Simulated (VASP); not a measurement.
# Bi (Fm-3m) in VASP: a series of runs

Runs on Bi. Level: LDA. Tasks: relaxation of cell and atoms.

Everything below comes from runs of VASP 6.6.1. Logs are shortened: lines on timing, memory, paths and dates and some standing lists are left out, and cuts for length are marked.

**1. The cell of the first run**

The structure is cubic, space group Fm-3m (No. 225). Conventional cell: a = 3.929 Å, b = 3.929 Å, c = 3.929 Å, α = 90.00°, β = 90.00°, γ = 90.00°. Bi (site symmetry m-3m) has 12 Bi at 2.78 Å within 3.7 Å.

This isn't the form of Bi at room conditions, which is rhombohedral.

**2. Relaxation of cell and atoms, LDA, target pressure 200 GPa, at which the enthalpy is minimised**

File INCAR:

```
SYSTEM = Bi
ALGO = Normal ; EDIFF = 1E-7
EDIFFG = -0.005 ; ENCUT = 500
GGA_COMPAT = .False. ; IBRION = 2
ISIF = 3 ; ISMEAR = -1
LASPH = .True. ; LCHARG = .False.
LREAL = .False. ; LWAVE = .False.
NELM = 120 ; NELMIN = 4
NSW = 60 ; PREC = Accurate
PSTRESS = 2000.0 ; SIGMA = 0.08
```

File KPOINTS:

```
k-points
0
Gamma
  16 16 16
  0 0 0
```

File POSCAR:

```
Bi
1.0
    0.0000000000      1.9643489408      1.9643489408
    1.9643489408      0.0000000000      1.9643489408
    1.9643489408      1.9643489408      0.0000000000
Bi
1
Direct
    0.0000000000      0.0000000000      0.0000000000
```

Potentials or basis: VASP PAW LDA potentials, release 64 (Bi_d).

Run with:

```console
> cat potpaw_LDA.64/Bi_d/POTCAR > POTCAR
> mpirun -np 1 vasp_std > vasp.out
```

OUTCAR:

```text
SYSTEM = Bi
   EDIFF = 1E-7
   EDIFFG = -0.005
   ENCUT = 500
   IBRION = 2
   ISIF = 3
   ISMEAR = -1
   LASPH = .True.
   LREAL = .False.
   NELM = 120
   NELMIN = 4
   NSW = 60
   PREC = Accurate
   PSTRESS = 2000.0

 ion  position               nearest neighbor table
   1  0.000  0.000  0.000-

  LATTYP: Found a face centered cubic cell.
 ALAT       =     3.9286978816

  Lattice vectors:

 A1 = (   0.0000000000,   1.9643489408,   1.9643489408)
 A2 = (   1.9643489408,   0.0000000000,   1.9643489408)
 A3 = (   1.9643489408,   1.9643489408,   0.0000000000)

Analysis of symmetry for initial positions (statically):
=====================================================================
 Subroutine PRICEL returns:
 Original cell was already a primitive cell.

 Routine SETGRP: Setting up the symmetry group for a
 face centered cubic supercell.

 Subroutine GETGRP returns: Found 48 space group operations
 (whereof 48 operations were pure point group operations)
 out of a pool of 48 trial point group operations.

The static configuration has the point symmetry O_h .

Analysis of symmetry for dynamics (positions and initial velocities):
=====================================================================
 Subroutine PRICEL returns:
 Original cell was already a primitive cell.

 Routine SETGRP: Setting up the symmetry group for a
 face centered cubic supercell.

 Subroutine GETGRP returns: Found 48 space group operations
 (whereof 48 operations were pure point group operations)
 out of a pool of 48 trial point group operations.

The dynamic configuration has the point symmetry O_h .

 Subroutine INISYM returns: Found 48 space group operations
 (whereof 48 operations are pure point group operations),
 and found     1 'primitive' translations

----------------------------------------------------------------------------------------

                                     Primitive cell

  volume of cell :      15.1595

  direct lattice vectors                    reciprocal lattice vectors
     0.000000000  1.964348941  1.964348941    -0.254537261  0.254537261  0.254537261
     1.964348941  0.000000000  1.964348941     0.254537261 -0.254537261  0.254537261
     1.964348941  1.964348941  0.000000000     0.254537261  0.254537261 -0.254537261

  length of vectors
     2.778008913  2.778008913  2.778008913     0.440871469  0.440871469  0.440871469

  position of ions in fractional coordinates (direct lattice)
     0.000000000  0.000000000  0.000000000

  ion indices of the primitive-cell ions
   primitive index   ion index
[... 90 lines left out ...]
   IALGO  =     38    algorithm
   IMIX   =      4    mixing-type and parameters
     AMIX     =   0.40;   BMIX     =  1.00
     AMIX_MAG =   1.60;   BMIX_MAG =  1.00
  volume/ion in A,a.u.               =      15.16       102.30
  Fermi-wavevector in a.u.,A,eV,Ry     =   1.631335  3.082777 36.208579  2.661255
  Thomas-Fermi vector in A             =   2.723488
   LORBIT       =      0    0 simple, 1 ext, 2 COOP (PROOUT), +10 PAW based schemes
   GGA     = CA    functional components
   LHFCALC =     F    Hartree Fock is set to
   AEXX    =    0.0000 exact exchange contribution
   IVDW    =     0    specifies the selected vdW correction
   LEPSILON=     F    determine dielectric tensor
   LRPA    =     F    only Hartree local field effects (RPA)
 conjugate gradient relaxation of ions
 non-spin polarized calculation
  energy-cutoff  :      500.00
  volume of cell :       15.16
 maximum number of plane-waves:       396
   NGX = 11   NGY = 11   NGZ = 11

--------------------------------------- Ionic step        1  -------------------------------------------

 number of electron      15.0000008 magnetization

 Free energy of the ion-electron system (eV)
  ---------------------------------------------------
  ext. energy  EPLUGINS =         0.00000000
  ---------------------------------------------------
  free energy    TOTEN  =         0.38506349 eV

  energy without entropy =        0.39882765  energy(sigma->0) =        0.39194557

------------------------ aborting loop because EDIFF is reached ----------------------------------------

  FORCE on cell =-STRESS in cart. coord.  units (eV):
  Direction    XX          YY          ZZ          XY          YZ          ZX
  --------------------------------------------------------------------------------------
  -------------------------------------------------------------------------------------
  Total       18.9775681     18.9775681     18.9775681     -0.0000000      0.0000000     -0.0000000
  in kB     2005.6965844   2005.6965844   2005.6965844     -0.0000000      0.0000000     -0.0000000
  external PRESSURE =       5.6965844 kB  Pullay stress =    2000.0000000 kB
[... 61 lines left out ...]
--------------------------------------- Ionic step        3  -------------------------------------------

 number of electron      15.0000008 magnetization

 Free energy of the ion-electron system (eV)
  ---------------------------------------------------
  ext. energy  EPLUGINS =         0.00000000
  ---------------------------------------------------
  free energy    TOTEN  =         0.37038613 eV

  energy without entropy =        0.38415559  energy(sigma->0) =        0.37727086

 E-fermi :  20.7610     XC(G=0): -14.4204

 val. band max:       20.7427395714   @ k =  -0.3750   0.4375   0.0625
 cond. band min:      20.7679183579   @ k =   0.5000   0.3750   0.0625
 fundamental gap:      0.0251787865
 Fermi energy:        20.7609531817

 k-point     1 :       0.0000    0.0000    0.0000
  band No.  band energies     occupation
      1      -4.3066      2.00000
      2      -4.3066      2.00000
      3      -4.3066      2.00000
      4      -3.6206      2.00000
      5      -3.6206      2.00000
      6      -0.9591      2.00000
      7      27.4637      0.00000
      8      30.3865      0.00000
      9      30.3865      0.00000
     10      30.3865      0.00000
     11      37.1451      0.00000
[... 309 lines left out ...]
 k-point    24 :      -0.0625    0.0625    0.0000
  band No.  band energies     occupation
      1      -4.3339      2.00000
      2      -4.2506      2.00000
      3      -4.2292      2.00000
      4      -3.6594      2.00000
      5      -3.6027      2.00000
      6      -0.5813      2.00000
      7      27.2178      0.00000
      8      28.0616      0.00000
      9      29.6221      0.00000
     10      30.9943      0.00000
     11      34.9380      0.00000

 [... further k-points ...]

------------------------ aborting loop because EDIFF is reached ----------------------------------------

  FORCE on cell =-STRESS in cart. coord.  units (eV):
  Direction    XX          YY          ZZ          XY          YZ          ZX
  --------------------------------------------------------------------------------------
  -------------------------------------------------------------------------------------
  Total       18.9422630     18.9422630     18.9422630     -0.0000000     -0.0000000      0.0000000
  in kB     2000.4163502   2000.4163502   2000.4163502     -0.0000000     -0.0000000      0.0000000
  external PRESSURE =       0.4163502 kB  Pullay stress =    2000.0000000 kB
[... 20 lines left out ...]
  energy  without entropy=        0.3841555939  energy(sigma->0) =        0.37727086

  enthalpy is  TOTEN    =        19.3087066125 eV   P V=       18.9383204833

 reached required accuracy - stopping structural energy minimisation
```

OSZICAR:

```text
N       E                     dE             d eps       ncg     rms          rms(c)
DAV:   1     0.104215131098E+03    0.10422E+03   -0.79366E+03  3288   0.193E+03
DAV:   2     0.427655000883E+01   -0.99939E+02   -0.96803E+02  3307   0.372E+02
DAV:   3     0.325241280060E+00   -0.39513E+01   -0.38777E+01  3760   0.822E+01
[... 23 lines left out ...]
DAV:   4     0.370394976185E+00   -0.11878E-04   -0.10556E-04  3401   0.139E-01    0.115E-02
DAV:   5     0.370384473926E+00   -0.10502E-04   -0.51631E-05  3573   0.979E-02    0.454E-03
DAV:   6     0.370386052860E+00    0.15789E-05   -0.25314E-06  3704   0.281E-02    0.154E-03
DAV:   7     0.370386130879E+00    0.78019E-07   -0.10692E-06  3411   0.863E-03    0.218E-04
DAV:   8     0.370386129201E+00   -0.16780E-08   -0.28566E-08  1898   0.201E-03
   3 F= 0.19308707E+02 E0= 0.19315591E+02  d E =-.248693E-04
```

CONTCAR:

```text
Bi
   1.00000000000000
    -0.0000000000000000    1.9648558047500928    1.9648558047500928
     1.9648558047500928   -0.0000000000000000    1.9648558047500928
     1.9648558047500928    1.9648558047500928   -0.0000000000000000
  Bi
     1
Direct
     0.0000000000000000    0.0000000000000000    0.0000000000000000

  0.00000000E+00  0.00000000E+00  0.00000000E+00
```

Run time: 54 s. Hardware: 1 thread of Intel Xeon (Emerald Rapids), shared host; peak memory 0.14 GiB.

Results:

```yaml
Free_energy: 0.3704 eV
Relaxed_volume: 15.17 Å³/atom
Relaxed_cell: a = 2.779 Å, b = 2.779 Å, c = 2.779 Å, α = 60.00°, β = 60.00°, γ = 60.00°
Space_group_after_relaxing_to_0.1_Å: Fm-3m (No. 225)
Energy_change_on_relaxing_the_run_minimises_the_enthalpy: -14.7 meV/atom
Ionic_steps: 3
Pressure_after_relaxing: 200.0 GPa
Band_gap_on_the_k_mesh: zero (an odd number of electrons rules out a gap without spin polarisation)
```

Step by step:
| step | energy change (eV) | largest force (eV/Å) | pressure (GPa) | volume (Å³) |
| --- | --- | --- | --- | --- |
| 1 | 0.0000 | 0.0000 | 200.57 | 15.16 |
| 2 | -0.1463 | 0.0000 | 194.70 | 15.28 |
| 3 | -0.0147 | 0.0000 | 200.04 | 15.17 |

Final structure:
```
Bi
1.0
     0.00000    1.96486    1.96486
     1.96486    0.00000    1.96486
     1.96486    1.96486    0.00000
Bi
1
Direct
  0.00000 0.00000 0.00000
```

Caveat: the cell is relaxed towards a set pressure, so the run minimises the enthalpy, not the energy; spin-orbit coupling is left out, which moves the levels of the heavy elements.

**3. Relaxation of cell and atoms, LDA, target pressure 200 GPa, at which the enthalpy is minimised**

File INCAR:

```
PREC     = Accurate       # precision mode
ENCUT    = 500            # plane-wave cutoff, eV
EDIFF    = 1E-7           # SCF threshold, eV
ISMEAR   = -1             # smearing method
SIGMA    = 0.08           # smearing width, eV
LREAL    = F              # projectors in reciprocal space
LASPH    = T              # aspherical terms in the spheres
NELM     = 120            # most SCF steps
ALGO     = Normal         # electronic algorithm
ISIF     = 3              # what is computed and relaxed
LWAVE    = F              # write WAVECAR
LCHARG   = F              # write CHGCAR
IBRION   = 2              # ionic algorithm
NSW      = 32             # ionic steps
EDIFFG   = -0.005         # ionic threshold
PSTRESS  = 2000.0       
GGA_COMPAT= F            
NELMIN   = 4
```

File KPOINTS:

```
regular mesh
0
Gamma
  16 16 16
```

File POSCAR:

```
Bi
1.0
    0.0000000000      1.9636842004      1.9636842004
    1.9636842004      0.0000000000      1.9636842004
    1.9636842004      1.9636842004      0.0000000000
Bi
1
Direct
    0.0000000000      0.0000000000      0.0000000000
```

Potentials or basis: VASP PAW LDA potentials, release 64 (Bi_d).

Run with:

```console
> cat potpaw_LDA.64/Bi_d/POTCAR > POTCAR
> mpirun -np 1 vasp_std > vasp.out
```

Run time: 38 s. Hardware: 1 thread of Intel Xeon 8481C, shared host; peak memory 0.14 GiB.

Results (log left out):

| Quantity | Value |
| --- | --- |
| Free energy | 0.3702 eV |
| Relaxed volume | 15.17 Å³/atom |
| Relaxed cell | a = 2.779 Å, b = 2.779 Å, c = 2.779 Å, α = 60.00°, β = 60.00°, γ = 60.00° |
| Space group after relaxing (to 0.1 Å) | Fm-3m (No. 225) |
| Energy change on relaxing (the run minimises the enthalpy) | -34.2 meV/atom |
| Ionic steps | 3 |
| Pressure after relaxing | 200.0 GPa |
| Band gap on the k mesh | zero (an odd number of electrons rules out a gap without spin polarisation) |

The path:
```
step  energy change (eV)  largest force (eV/Å)  pressure (GPa)  volume (Å³)
   1              0.0000                0.0000          201.36        15.14
   2             -0.3427                0.0000          187.53        15.43
   3             -0.0342                0.0000          200.03        15.17
```

Final structure:
```
Bi
1.0
     0.00000    1.96486    1.96486
     1.96486    0.00000    1.96486
     1.96486    1.96486    0.00000
Bi
1
Direct
  0.00000 0.00000 0.00000
```

Levels at points of the mesh, in eV from the Fermi level:
```
           k point  band 5  band 6  band 7  band 8  band 9  band 10
(0.00, 0.00, 0.00)  -24.38  -21.72    6.70    9.63    9.63     9.63
(0.50, 0.00, 0.00)  -23.80  -12.68  -11.41    6.39    6.64     6.64
(0.50, 0.50, 0.00)  -23.66   -9.69   -9.27   -0.35   -0.35     5.96
```

Caveat: the cell is relaxed towards a set pressure, so the run minimises the enthalpy, not the energy; spin-orbit coupling is left out, which moves the levels of the heavy elements.

The gap in the log of VASP goes by the Fermi energy; the results here count the filled bands.